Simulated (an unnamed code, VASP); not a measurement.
Al: VASP beside the unnamed code

```
Al
1.0
    -8.07786    8.07786    8.07786
     8.07786   -8.07786    8.07786
     8.07786    8.07786   -8.07786
Al
128
Cartesian
  0.0000 0.0000 0.0000
  4.0389 2.0195 -2.0195
  4.0389 0.0000 0.0000
  4.0389 -2.0195 2.0195
  2.0195 4.0389 -2.0195
  2.0195 2.0195 0.0000
  2.0195 0.0000 2.0195
  2.0195 -2.0195 4.0389
  0.0000 4.0389 0.0000
  0.0000 2.0195 2.0195
  0.0000 0.0000 4.0389
  4.0389 2.0195 2.0195
  -2.0195 4.0389 2.0195
  -2.0195 2.0195 4.0389
  2.0195 4.0389 2.0195
  2.0195 2.0195 4.0389
  4.0389 4.0389 -4.0389
  8.0779 6.0584 -6.0584
  8.0779 4.0389 -4.0389
  8.0779 2.0195 -2.0195
  6.0584 8.0779 -6.0584
  6.0584 6.0584 -4.0389
  6.0584 4.0389 -2.0195
  6.0584 2.0195 0.0000
  4.0389 8.0779 -4.0389
  4.0389 6.0584 -2.0195
  4.0389 4.0389 0.0000
  8.0779 6.0584 -2.0195
  2.0195 8.0779 -2.0195
  2.0195 6.0584 0.0000
  6.0584 8.0779 -2.0195
  6.0584 6.0584 0.0000
  4.0389 -4.0389 4.0389
  8.0779 -2.0195 2.0195
  8.0779 -4.0389 4.0389
  8.0779 -6.0584 6.0584
  6.0584 0.0000 2.0195
  6.0584 -2.0195 4.0389
  6.0584 -4.0389 6.0584
  6.0584 -6.0584 8.0779
  4.0389 0.0000 4.0389
  4.0389 -2.0195 6.0584
  4.0389 -4.0389 8.0779
  8.0779 -2.0195 6.0584
  2.0195 0.0000 6.0584
  2.0195 -2.0195 8.0779
  6.0584 0.0000 6.0584
  6.0584 -2.0195 8.0779
  8.0779 0.0000 0.0000
  12.1168 2.0195 -2.0195
  12.1168 0.0000 0.0000
  12.1168 -2.0195 2.0195
  10.0973 4.0389 -2.0195
  10.0973 2.0195 0.0000
  10.0973 0.0000 2.0195
  10.0973 -2.0195 4.0389
  8.0779 4.0389 0.0000
  8.0779 2.0195 2.0195
  8.0779 0.0000 4.0389
  12.1168 2.0195 2.0195
  6.0584 4.0389 2.0195
  6.0584 2.0195 4.0389
  10.0973 4.0389 2.0195
  10.0973 2.0195 4.0389
  -4.0389 4.0389 4.0389
  0.0000 6.0584 2.0195
  0.0000 4.0389 4.0389
  0.0000 2.0195 6.0584
  -2.0195 8.0779 2.0195
  -2.0195 6.0584 4.0389
  -2.0195 4.0389 6.0584
  -2.0195 2.0195 8.0779
  -4.0389 8.0779 4.0389
  -4.0389 6.0584 6.0584
  -4.0389 4.0389 8.0779
  0.0000 6.0584 6.0584
  -6.0584 8.0779 6.0584
  -6.0584 6.0584 8.0779
  -2.0195 8.0779 6.0584
  -2.0195 6.0584 8.0779
  0.0000 8.0779 0.0000
  4.0389 10.0973 -2.0195
  4.0389 8.0779 0.0000
  4.0389 6.0584 2.0195
  2.0195 12.1168 -2.0195
  2.0195 10.0973 0.0000
  2.0195 8.0779 2.0195
  2.0195 6.0584 4.0389
  0.0000 12.1168 0.0000
  0.0000 10.0973 2.0195
  0.0000 8.0779 4.0389
  4.0389 10.0973 2.0195
  -2.0195 12.1168 2.0195
  -2.0195 10.0973 4.0389
  2.0195 12.1168 2.0195
  2.0195 10.0973 4.0389
  0.0000 0.0000 8.0779
  4.0389 2.0195 6.0584
  4.0389 0.0000 8.0779
  4.0389 -2.0195 10.0973
  2.0195 4.0389 6.0584
  2.0195 2.0195 8.0779
  2.0195 0.0000 10.0973
  2.0195 -2.0195 12.1168
  0.0000 4.0389 8.0779
  0.0000 2.0195 10.0973
  0.0000 0.0000 12.1168
  4.0389 2.0195 10.0973
  -2.0195 4.0389 10.0973
  -2.0195 2.0195 12.1168
  2.0195 4.0389 10.0973
  2.0195 2.0195 12.1168
  4.0389 4.0389 4.0389
  8.0779 6.0584 2.0195
  8.0779 4.0389 4.0389
  8.0779 2.0195 6.0584
  6.0584 8.0779 2.0195
  6.0584 6.0584 4.0389
  6.0584 4.0389 6.0584
  6.0584 2.0195 8.0779
  4.0389 8.0779 4.0389
  4.0389 6.0584 6.0584
  4.0389 4.0389 8.0779
  8.0779 6.0584 6.0584
  2.0195 8.0779 6.0584
  2.0195 6.0584 8.0779
  6.0584 8.0779 6.0584
  6.0584 6.0584 8.0779
```

Alike in both runs: task single point; functional PBE; k mesh 3 × 3 × 3; occupations methfessel-paxton of order 1, width 0.1 eV; no spin polarisation.

```csv
,VASP,unnamed code
version,VASP 6.6.1,unnamed code
potentials or method,"VASP PAW PBE potentials, release 64 (Al)",plane-wave PAW DFT
plane-wave cutoff (eV),520,420
valence electrons in the cell,384,384
```

|  | VASP | unnamed code | unnamed code less VASP |
| --- | --- | --- | --- |
| pressure (GPa) | 0.0 | 0.0 | +0.02 |

Time and hardware:

|  | VASP | unnamed code |
| --- | --- | --- |
| wall time | not given | 8.7 s |
| run on | 1 MPI rank | 8 threads |
| processor | AMD EPYC 7R13 (Zen 3) | AMD EPYC 9R45 (Zen 5) |
| GPUs | 1 NVIDIA H100 GPU | none |
| launch command | `mpirun -np 1 vasp_std > vasp.out` | `dft run input.yaml --threads 8 --pin off --max-ram 19783MiB --backend cpu --events-out ev --progress --plain --runs-dir out` |

Each run was timed once on a shared host, so it is rough. A run may also have computed things that aren't shown. The unnamed code was a development build. These times show the scale of the cost.
